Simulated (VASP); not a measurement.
# Cr in VASP: a series of runs

The runs below take Cr through single point, with PBEsol.

All numbers are computed with VASP 6.6.1; they aren't measurements. Logs are shortened: lines on timing, memory, paths and dates and some standing lists are left out, and cuts for length are marked.

## 1. The cell of the first run

The cell holds a slab with vacuum, 2 atoms: a = 2.438 Å, b = 2.438 Å, c = 17.990 Å, α = 90.00°, β = 90.00°, γ = 109.47°.

## 2. Single point, PBEsol, collinear spin, ferromagnetic start

File INCAR:

```
ALGO = Normal ; AMIX = 0.1
AMIX_MAG = 0.4 ; BMIX = 1E-4
BMIX_MAG = 1E-4 ; DIPOL = 0.5 0.5 0.500
EDIFF = 1E-6 ; ENCUT = 450
GGA = PS ; GGA_COMPAT = False
IDIPOL = 3 ; ISIF = 2
ISMEAR = -1 ; ISPIN = 2
KPAR = 4 ; LASPH = True
LCHARG = False ; LDIPOL = True
LMAXMIX = 4 ; LORBIT = 11
LREAL = False ; LWAVE = False
MAGMOM = 2 2 ; NBANDS = 23
NELM = 300 ; NELMDL = -8
PREC = Accurate ; SIGMA = 0.08
```

File KPOINTS:

```
k-points
0
Gamma
  18 18 1
```

File POSCAR:

```
Cr
1.0
    2.4376614454      0.0000000000      0.0000000000
   -0.8125538151      2.2982492510      0.0000000000
    0.0000000000      0.0000000000     17.9903000000
Cr
2
Direct
    0.2500000000      0.2500000000      0.4505100500
    0.7500000000      0.7500000000      0.5494899500
```

Potentials or basis: VASP PAW PBE potentials, release 64 (Cr_pv).

Launch:

```sh
$ cat potpaw_PBE.64/Cr_pv/POTCAR > POTCAR
$ mpirun -np 4 vasp_std > vasp.out
```

OUTCAR:

```text
AMIX = 0.1
   AMIX_MAG = 0.4
   EDIFF = 1E-6
   ENCUT = 450
   GGA = PS
   ISIF = 2
   ISMEAR = -1
   ISPIN = 2
   LASPH = True
   LORBIT = 11
   LREAL = False
   NELM = 300
   NELMDL = -8
   PREC = Accurate

 ion  position               nearest neighbor table
   1  0.250  0.250  0.451-   2 2.27   2 2.27   2 2.67   2 2.67
   2  0.750  0.750  0.549-   1 2.27   1 2.27   1 2.67   1 2.67

  LATTYP: Found a base centered orthorhombic cell.
 ALAT       =     2.8147689834
 B/A-ratio  =     1.4142135624
 C/A-ratio  =     6.3913948556

  Lattice vectors:

 A1 = (   2.4376614454,   0.0000000000,   0.0000000000)
 A2 = (  -0.8125538151,   2.2982492510,   0.0000000000)
 A3 = (   0.0000000000,   0.0000000000,  17.9903000000)

Analysis of symmetry for initial positions (statically):
=====================================================================
 Subroutine PRICEL returns:
 Original cell was already a primitive cell.

 Routine SETGRP: Setting up the symmetry group for a
 base centered orthorhombic supercell.

 Subroutine GETGRP returns: Found  8 space group operations
 (whereof  4 operations were pure point group operations)
 out of a pool of  8 trial point group operations.

The static configuration has the point symmetry C_2h.
 The point group associated with its full space group is D_2h.

Analysis of symmetry for dynamics (positions and initial velocities):
=====================================================================
 Subroutine PRICEL returns:
 Original cell was already a primitive cell.

 Routine SETGRP: Setting up the symmetry group for a
 base centered orthorhombic supercell.

 Subroutine GETGRP returns: Found  8 space group operations
 (whereof  4 operations were pure point group operations)
 out of a pool of  8 trial point group operations.

The dynamic configuration has the point symmetry C_2h.
 The point group associated with its full space group is D_2h.

Analysis of structural, dynamic, and magnetic symmetry:
=====================================================================
 Subroutine PRICEL returns:
 Original cell was already a primitive cell.

 Routine SETGRP: Setting up the symmetry group for a
 base centered orthorhombic supercell.

 Subroutine GETGRP returns: Found  8 space group operations
 (whereof  4 operations were pure point group operations)
 out of a pool of  8 trial point group operations.

The overall configuration has the point symmetry C_2h.
 The point group associated with its full space group is D_2h.

 Subroutine INISYM returns: Found  8 space group operations
 (whereof  4 operations are pure point group operations),
 and found     1 'primitive' translations

----------------------------------------------------------------------------------------

                                     Primitive cell

  volume of cell :     100.7880

  direct lattice vectors                    reciprocal lattice vectors
     2.437661445  0.000000000  0.000000000     0.410229239  0.145037938  0.000000000
    -0.812553815  2.298249251  0.000000000     0.000000000  0.435113815  0.000000000
     0.000000000  0.000000000 17.990300000     0.000000000  0.000000000  0.055585510

  length of vectors
     2.437661445  2.437661445 17.990300000     0.435113815  0.435113815  0.055585510

  position of ions in fractional coordinates (direct lattice)
     0.250000000  0.250000000  0.450510050
     0.750000000  0.750000000  0.549489950

  ion indices of the primitive-cell ions
   primitive index   ion index
                 1           1
                 2           2

----------------------------------------------------------------------------------------

 KPOINTS: k-points

Automatic generation of k-mesh.
 Grid dimensions read from file:
 generate k-points for:   18   18    1

 Generating k-lattice:

  Cartesian coordinates                     Fractional coordinates (reciprocal lattice)
     0.022790513  0.008057663  0.000000000     0.055555556  0.000000000  0.000000000
     0.000000000  0.024172990  0.000000000     0.000000000  0.055555556  0.000000000
     0.000000000  0.000000000  0.055585510     0.000000000  0.000000000  1.000000000

  Length of vectors
     0.024172990  0.024172990  0.055585510

  Shift w.r.t. Gamma in fractional coordinates (k-lattice)
     0.000000000  0.000000000  0.000000000

 Subroutine IBZKPT returns following result:
 ===========================================

 Found     91 irreducible k-points:

 Following reciprocal coordinates:
            Coordinates               Weight
  0.000000  0.000000  0.000000      1.000000
  0.055556  0.000000  0.000000      4.000000
  0.111111  0.000000  0.000000      4.000000
  0.166667  0.000000  0.000000      4.000000
  0.222222  0.000000  0.000000      4.000000
  0.277778  0.000000  0.000000      4.000000
[... 16 lines left out ...]
 -0.277778  0.055556  0.000000      4.000000
 -0.222222  0.055556  0.000000      4.000000
 [... further k-points ...]
   k-points           NKPTS =     91   k-points in BZ     NKDIM =     91   number of bands    NBANDS=     23
   number of dos      NEDOS =    301   number of ions     NIONS =      2
   total plane-waves  NPLWV =  40824
   dimension x,y,z NGX =    18 NGY =   18 NGZ =  126
   dimension x,y,z NGXF=    36 NGYF=   36 NGZF=  252
   ions per type =               2
   NGX,Y,Z   is equivalent  to a cutoff of  12.28, 12.28, 11.64 a.u.
   NGXF,Y,Z  is equivalent  to a cutoff of  24.55, 24.55, 23.29 a.u.
 SYSTEM =  unknown system
   PREC   = accura    normal or accurate (medium, high low for compatibility)
   ISTART =      0    job   : 0-new  1-cont  2-samecut
   ICHARG =      2    charge: 1-file 2-atom 10-const
   ISPIN  =      2    spin polarized calculation?
   LNONCOLLINEAR =      F non collinear calculations
   LSORBIT =      F    spin-orbit coupling
   LASPH  =      T    aspherical Exc in radial PAW
   ENCUT  =  450.0 eV  33.07 Ry    5.75 a.u.   4.22  4.22 31.12*2*pi/ulx,y,z
   NELM   =    300;   NELMIN=  2; NELMDL= -8     # of ELM steps
   EDIFF  = 0.1E-05   stopping-criterion for ELM
   LREAL  =      F    real-space projection
   EDIFFG = 0.1E-04   stopping-criterion for IOM
   NSW    =      0    number of steps for IOM
   IBRION =     -1    ionic relax: 0-MD 1-quasi-New 2-CG
   NFREE  =      0    steps in history (QN), initial steepest desc. (CG)
   ISIF   =      2    stress and relaxation
   ISYM   =      2    0-nonsym 1-usesym 2-fastsym
   POTIM  = 0.5000    time-step for ionic-motion
   TEBEG  =    0.0;   TEEND  =   0.0 temperature during run
   PSTRESS=    0.0 pullay stress
   NELECT =      24.0000    total number of electrons
   NUPDOWN=      -1.0000    fix difference up-down
   EMIN   =  10.00;   EMAX   =-10.00  energy-range for DOS
   EFERMI =   0.00;   METHOD = LEGACY
   ISMEAR =    -1;   SIGMA  =   0.08  broadening in eV -4-tet -1-fermi 0-gaus
   EFERMI_NEDOS =   21; number of points for ismear=-14 and -15
   IALGO  =     38    algorithm
   IMIX   =      4    mixing-type and parameters
     AMIX     =   0.10;   BMIX     =  0.00
     AMIX_MAG =   0.40;   BMIX_MAG =  0.00
  volume/ion in A,a.u.               =      50.39       340.08
  Fermi-wavevector in a.u.,A,eV,Ry     =   1.014711  1.917525 14.009075  1.029638
  Thomas-Fermi vector in A             =   2.147954
   LORBIT       =     11    0 simple, 1 ext, 2 COOP (PROOUT), +10 PAW based schemes
   GGA     = PS    functional components
   LHFCALC =     F    Hartree Fock is set to
   AEXX    =    0.0000 exact exchange contribution
   IVDW    =     0    specifies the selected vdW correction
   LEPSILON=     F    determine dielectric tensor
   LRPA    =     F    only Hartree local field effects (RPA)
 spin polarized calculation
  energy-cutoff  :      450.00
  volume of cell :      100.79
 maximum number of plane-waves:      2212
 NGX is ok and might be reduce to    18

 dipolmoment           0.000000      0.000000     -0.000000 electrons x Angstroem

 number of electron      23.9999978 magnetization      -0.0108236

 number of electron      23.9999978 magnetization       0.0002784

 dipolmoment           0.000000      0.000000      0.000000 electrons x Angstroem

 Free energy of the ion-electron system (eV)
  ---------------------------------------------------
  ext. energy  EPLUGINS =         0.00000000
  ---------------------------------------------------
  free energy    TOTEN  =       -18.09231468 eV

  energy without entropy =      -18.03867585  energy(sigma->0) =      -18.06549526

 E-fermi :  -1.0846     XC(G=0):  -4.2040

 val. band max:       -1.0914699796   @ k =   0.4444   0.1111   0.0000
 cond. band min:      -1.0802896870   @ k =   0.3889   0.3333   0.0000
 fundamental gap:      0.0111802926
 Fermi energy:        -1.0846206430

 spin component 1

 k-point     1 :       0.0000    0.0000    0.0000
  band No.  band energies     occupation
      1     -44.3653      1.00000
      2     -43.7236      1.00000
      3     -43.5211      1.00000
      4     -43.3558      1.00000
      5     -43.3260      1.00000
      6     -43.3238      1.00000
[... 613 lines left out ...]
     22       6.3700      0.00000
     23       6.3966      0.00000

 [... further k-points ...]

 spin component 2

 k-point     1 :       0.0000    0.0000    0.0000
  band No.  band energies     occupation
      1     -44.3651      1.00000
      2     -43.7234      1.00000
      3     -43.5209      1.00000
      4     -43.3556      1.00000
      5     -43.3261      1.00000
      6     -43.3239      1.00000
[... 613 lines left out ...]
     22       6.3691      0.00000
     23       6.3967      0.00000

 [... further k-points ...]

------------------------ aborting loop because EDIFF is reached ----------------------------------------

 vacuum level on the upper side and lower side of the slab       (xc-potential included)        -0.068        -0.068

  FORCE on cell =-STRESS in cart. coord.  units (eV):
  Direction    XX          YY          ZZ          XY          YZ          ZX
  --------------------------------------------------------------------------------------
  -------------------------------------------------------------------------------------
  Total       -0.6227992     -1.1357299     -0.0959088     -0.7253936      0.0000000     -0.0000000
  in kB       -9.9003311    -18.0541368     -1.5246154    -11.5312226      0.0000000     -0.0000000
  external PRESSURE =      -9.8263611 kB  Pullay stress =       0.0000000 kB

 VOLUME and BASIS-vectors are now :
 -----------------------------------------------------------------------------
  energy-cutoff  :      450.00
  volume of cell :      100.79
      direct lattice vectors                 reciprocal lattice vectors
     2.437661445  0.000000000  0.000000000     0.410229239  0.145037938  0.000000000
    -0.812553815  2.298249251  0.000000000     0.000000000  0.435113815  0.000000000
     0.000000000  0.000000000 17.990300000     0.000000000  0.000000000  0.055585510

 POSITION                                       TOTAL-FORCE (eV/Angst)
 -----------------------------------------------------------------------------------
      0.40628      0.57456      8.10481         0.000000      0.000000     -0.021766
      1.21883      1.72369      9.88549        -0.000000     -0.000000      0.021766
 -----------------------------------------------------------------------------------
    total drift:                               -0.000000      0.000000      0.000000

  FREE ENERGIE OF THE ION-ELECTRON SYSTEM (eV)
  ---------------------------------------------------
  free  energy   TOTEN  =       -18.0923146790 eV

  energy  without entropy=      -18.0386758474  energy(sigma->0) =      -18.06549526

 vacuum level on the upper side and lower side of the slab         3.616         3.616

 total charge

# of ion       s       p       d       tot
------------------------------------------
    1        0.452   6.339   4.307  11.097
    2        0.452   6.339   4.307  11.097
--------------------------------------------------
tot          0.903  12.677   8.614  22.194

 magnetization (x)

# of ion       s       p       d       tot
------------------------------------------
    1       -0.000  -0.000  -0.000  -0.000
    2       -0.000  -0.000  -0.000  -0.000
--------------------------------------------------
tot         -0.000  -0.000  -0.000  -0.000
```

Wall time 57 s (4 MPI ranks of Intel Xeon 6975P-C (Granite Rapids), shared host); peak memory 0.38 GiB.

Results:

```
Free energy                                           : -18.0923 eV
Largest force                                         : 0.022 eV/Å
Band gap on the k mesh                                : zero (filled and empty bands overlap)
Net moment                                            : 0.00 μB per cell
Valence electrons inside the program's atomic spheres : Cr 11.10
```

Forces in eV/Å, atoms in the order of the input:
```
Cr   0.000  0.000 -0.022
Cr   0.000  0.000  0.022
```

Caveat: the moments typed at the start vanished in this run; the PAW data sets were made with another functional, which shifts forces and pressure a little.

## 3. Single point, PBEsol, collinear spin, ferromagnetic start

File INCAR:

```
SYSTEM = Cr
PREC = Accurate ; ENCUT = 450
EDIFF = 1E-6 ; ISMEAR = -1
SIGMA = 0.08 ; LREAL = .FALSE.
LASPH = .TRUE. ; NELM = 300
ALGO = Normal ; ISIF = 2
LWAVE = .FALSE. ; LCHARG = .FALSE.
ISPIN = 2 ; MAGMOM = 2 2
LORBIT = 11 ; LMAXMIX = 4
LDIPOL = .TRUE. ; IDIPOL = 3
DIPOL = 0.5 0.5 0.500 ; GGA = PS
NBANDS = 23 ; GGA_COMPAT = .FALSE.
NELMDL = -8 ; AMIX = 0.1
BMIX = 1E-4 ; AMIX_MAG = 0.4
BMIX_MAG = 1E-4 ; KPAR = 4
```

File KPOINTS:

```
regular mesh
0
G
  18 18 1
  0 0 0
```

POSCAR is that of step 2.

Potentials or basis: VASP PAW PBE potentials, release 64 (Cr_pv).

Launch:

```sh
$ cat potpaw_PBE.64/Cr_pv/POTCAR > POTCAR
$ mpirun -np 4 vasp_std > vasp.out
```

It took 88 s on 4 MPI ranks of Intel Xeon Platinum 8559C (Emerald Rapids), shared host; peak memory 0.37 GiB.

Results (log left out):

```
Free energy                                           : -18.0923 eV
Largest force                                         : 0.022 eV/Å
Band gap on the k mesh                                : zero (filled and empty bands overlap)
Net moment                                            : 0.00 μB per cell
Valence electrons inside the program's atomic spheres : Cr 11.10
```

Forces in eV/Å, atoms in the order of the input:
```
Cr   0.000  0.000 -0.022
Cr   0.000  0.000  0.022
```

Levels at points of the mesh, in eV from the Fermi level:
Spin up:
| k point | band 8 | band 9 | band 10 | band 11 | band 12 | band 13 | band 14 | band 15 | band 16 | band 17 |
| --- | --- | --- | --- | --- | --- | --- | --- | --- | --- | --- |
| (0.00, 0.00, 0.00) | -4.54 | -2.28 | -1.06 | -0.88 | -0.73 | -0.33 | 0.91 | 1.43 | 1.46 | 1.51 |
| (0.50, 0.00, 0.00) | -3.73 | -2.00 | -2.00 | 0.06 | 0.06 | 1.31 | 1.31 | 2.15 | 2.15 | 3.54 |
| (0.50, 0.50, 0.00) | -3.69 | -3.69 | -1.78 | -0.22 | 1.26 | 1.73 | 1.89 | 2.84 | 3.27 | 3.33 |
Spin down:
```tsv
k point	band 8	band 9	band 10	band 11	band 12	band 13	band 14	band 15	band 16	band 17
(0.00, 0.00, 0.00)	-4.54	-2.28	-1.06	-0.88	-0.73	-0.33	0.91	1.43	1.46	1.51
(0.50, 0.00, 0.00)	-3.73	-2.00	-2.00	0.06	0.06	1.31	1.31	2.15	2.15	3.54
(0.50, 0.50, 0.00)	-3.69	-3.69	-1.78	-0.22	1.26	1.73	1.89	2.84	3.27	3.33
```

Caveat: the moments typed at the start vanished in this run; the PAW data sets were made with another functional, which shifts forces and pressure a little.
